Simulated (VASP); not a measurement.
Crystal: Au.

```
Au
1.0
    -1.61981    1.61981    1.61981
     1.61981   -1.61981    1.61981
     1.61981    1.61981   -1.61981
Au
1
Direct
  0.00000 0.00000 0.00000
```

This isn't the form of Au at room conditions, which is fcc.

| Property | Result |
| --- | --- |
| Program | VASP 6.6.1 |
| Task | relaxation of cell and atoms |
| Functional | PBE |
| Potentials or basis | VASP PAW PBE potentials, release 64 (Au) |
| Cutoff | 500 eV |
| k mesh | 8 × 8 × 8 |
| Occupations | gaussian, width 0.1 eV |
| Spin | no spin polarisation |

At the start: pressure 9.0 GPa; volume 17.00 Å³/atom.

Where does the relaxation end?

Over 3 steps the energy falls by 25.8 meV/atom and the volume is 18.00 Å³/atom (+5.9 %); space group Im-3m (No. 229, to 0.1 Å) before and after.

Step by step:
```
step  energy change (eV)  largest force (eV/Å)  pressure (GPa)  volume (Å³)
   1              0.0000                0.0000            9.00        17.00
   2              0.0167                0.0000           -8.42        19.46
   3             -0.0258                0.0000           -0.14        18.00
```

Final structure:
```
Au
1.0
    -1.65106    1.65106    1.65106
     1.65106   -1.65106    1.65106
     1.65106    1.65106   -1.65106
Au
1
Cartesian
  0.0000 0.0000 0.0000
```

Cost: the PBE cell relaxation behind this took 15 s of wall time on one MPI rank of Intel Xeon 8481C. Launch command: `mpirun -np 1 vasp_std > vasp.out`. The host was shared with other jobs.
